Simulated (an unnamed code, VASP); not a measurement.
**Si5H3O in VASP and in the unnamed code**

```
Si H O
1.0
     7.68059    7.68059    0.00000
    -7.68059    7.68059    0.00000
     0.00000    0.00000   24.06990
Si H O
40 24 8
Direct
  0.70431 0.29527 0.36034
  0.79497 0.70411 0.36028
  0.04496 0.95410 0.36027
  0.29490 0.20392 0.36029
  0.95355 0.54467 0.36027
  0.20428 0.79540 0.36038
  0.45371 0.04472 0.36024
  0.54506 0.45404 0.36033
  0.86996 0.37937 0.30994
  0.87937 0.87013 0.31021
  0.12924 0.12018 0.31016
  0.37933 0.37014 0.31032
  0.12031 0.62919 0.31060
  0.36998 0.87939 0.30996
  0.62030 0.12922 0.31049
  0.62925 0.62020 0.31022
  0.00022 0.25023 0.25742
  0.99984 0.74938 0.25006
  0.24946 0.99975 0.24978
  0.49972 0.24949 0.25007
  0.25019 0.50023 0.25761
  0.50020 0.75020 0.25745
  0.75019 0.00023 0.25754
  0.74942 0.49979 0.24980
  0.87514 0.12515 0.19947
  0.87475 0.62473 0.19524
  0.12458 0.87455 0.19523
  0.37475 0.12475 0.19524
  0.12523 0.37524 0.19949
  0.37513 0.62514 0.19949
  0.62519 0.87521 0.19948
  0.62456 0.37459 0.19524
  0.75000 0.25000 0.14163
  0.75000 0.75000 0.14163
  0.00000 0.00000 0.14163
  0.25000 0.25000 0.14163
  0.00000 0.50000 0.14163
  0.25000 0.75000 0.14163
  0.50000 0.00000 0.14163
  0.50000 0.50000 0.14163
  0.82663 0.32663 0.10386
  0.67337 0.17337 0.10386
  0.82663 0.82663 0.10386
  0.67337 0.67337 0.10386
  0.07663 0.07663 0.10386
  0.92337 0.92337 0.10386
  0.32663 0.32663 0.10386
  0.17337 0.17337 0.10386
  0.07663 0.57663 0.10386
  0.92337 0.42337 0.10386
  0.32663 0.82663 0.10386
  0.17337 0.67337 0.10386
  0.57663 0.07663 0.10386
  0.42337 0.92337 0.10386
  0.57663 0.57663 0.10386
  0.42337 0.42337 0.10386
  0.79962 0.30060 0.44406
  0.79863 0.79847 0.44436
  0.04921 0.04669 0.44474
  0.29838 0.29689 0.44476
  0.04236 0.54814 0.44572
  0.29962 0.80103 0.44409
  0.54396 0.04807 0.44537
  0.54954 0.54657 0.44483
  0.73840 0.25012 0.42546
  0.74897 0.73710 0.42544
  0.99830 0.98712 0.42531
  0.24852 0.23627 0.42545
  0.98474 0.49681 0.42535
  0.23829 0.75058 0.42556
  0.48552 0.99710 0.42531
  0.49869 0.48695 0.42542
```

Alike in both runs: task single point; functional PBE; dispersion D4; k mesh 1 × 1 × 1; occupations gaussian, width 0.03 eV; no spin polarisation.

|  | VASP | unnamed code |
| --- | --- | --- |
| version | VASP 6.6.1 | unnamed code |
| potentials or method | VASP PAW PBE potentials, release 64 (Si, H, O) | scalar-relativistic, plane waves, PAW |
| plane-wave cutoff (eV) | 520 | 420 |
| valence electrons in the cell | 232 | 232 |

VASP gave:

| Quantity | Value |
| --- | --- |
| rms of the force components (eV/Å) | 0.093 |

Problem. Which values does the unnamed code return?

Solution. rms of the force components (eV/Å): 0.087.

Run times:

- unnamed code: 7.2 s of wall time on 1 NVIDIA H100 GPU, with 4 threads of an AMD EPYC 7R13 (Zen 3).

Each time is that of a single run on a shared host, so it is rough. A time includes anything else that the run computed. The unnamed code was a development build. These times show the scale of the cost.
